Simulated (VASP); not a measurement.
Wanted: the native input for a VASP 6.6.1 run.

* Task: single point
* Functional: PBE
* Potentials or basis: VASP PAW PBE potentials, release 64 (I, Zn, Au)
* Cutoff: 500 eV
* k mesh: 5 × 5 × 2
* Occupations: fermi-dirac, width 0.1 eV
* Spin: non-collinear spin, zero start, spin-orbit coupling
* Starting moments: [[0.0, 0.0, 0.0], [0.0, 0.0, 0.0], [0.0, 0.0, 0.0], [0.0, 0.0, 0.0]] μB
* Dipole correction: no
* Further INCAR settings: ALGO = Normal; EDIFF = 1e-06; NBANDS = 51

The structure of ZnAuI2 lies in POSCAR:

```
ZnAuI2
1.0
    3.7750213489      0.0000000000      0.0000000000
    0.0000000000      3.7750213489      0.0000000000
    0.0000000000      0.0000000000      7.5676533077
I Zn Au
2 1 1
Direct
    0.5000000000      0.5000000000      0.2456278111
    0.5000000000      0.5000000000      0.7543721889
    0.0000000000      0.0000000000      0.0000000000
    0.0000000000      0.0000000000      0.5000000000
```

One way to write it, as run:

INCAR

```
SYSTEM = ZnAuI2
ALGO     = Normal         ! electronic algorithm
EDIFF    = 1E-6           ! SCF threshold, eV
ENCUT    = 500            ! plane-wave cutoff, eV
GGA      = PE             ! functional
GGA_COMPAT= .False.      
ISIF     = 2              ! what is computed and relaxed
ISMEAR   = -1             ! smearing method
LASPH    = .True.         ! aspherical terms in the spheres
LCHARG   = .False.        ! write CHGCAR
LMAXMIX  = 4              ! l up to which the mixer works
LORBIT   = 11             ! projections on sites
LORBMOM  = .True.       
LREAL    = .False.        ! projectors in reciprocal space
LSORBIT  = .True.         ! spin-orbit coupling
LWAVE    = .False.        ! write WAVECAR
MAGMOM   = 0 0 0 0 0 0 0 0 0 0 0 0 ! initial moments
NBANDS   = 51             ! bands
NELM     = 200            ! most SCF steps
PREC     = Accurate       ! precision mode
SIGMA    = 0.1            ! smearing width, eV
```

KPOINTS

```
k-points
0
Gamma
  5 5 2
  0 0 0
```

Potentials or basis: VASP PAW PBE potentials, release 64 (I, Zn, Au).

The run is started by

```sh
$ cat potpaw_PBE.64/I/POTCAR potpaw_PBE.64/Zn/POTCAR potpaw_PBE.64/Au/POTCAR > POTCAR
$ mpirun -np 1 vasp_ncl > vasp.out
```

Results of the run:

```yaml
Pressure: 0.0 GPa
Net_moment: 0.00 μB per cell
Valence_electrons_inside_the_program's_atomic_spheres: I 4.23; Zn 10.51; Au 9.48
```

Caveat: the k points lie up to 0.42 Å⁻¹ apart.

Wall time 91 s on 1 thread of Intel(R) Xeon(R) Processor (Emerald Rapids), with other jobs on the host, peak memory 0.43 GiB.
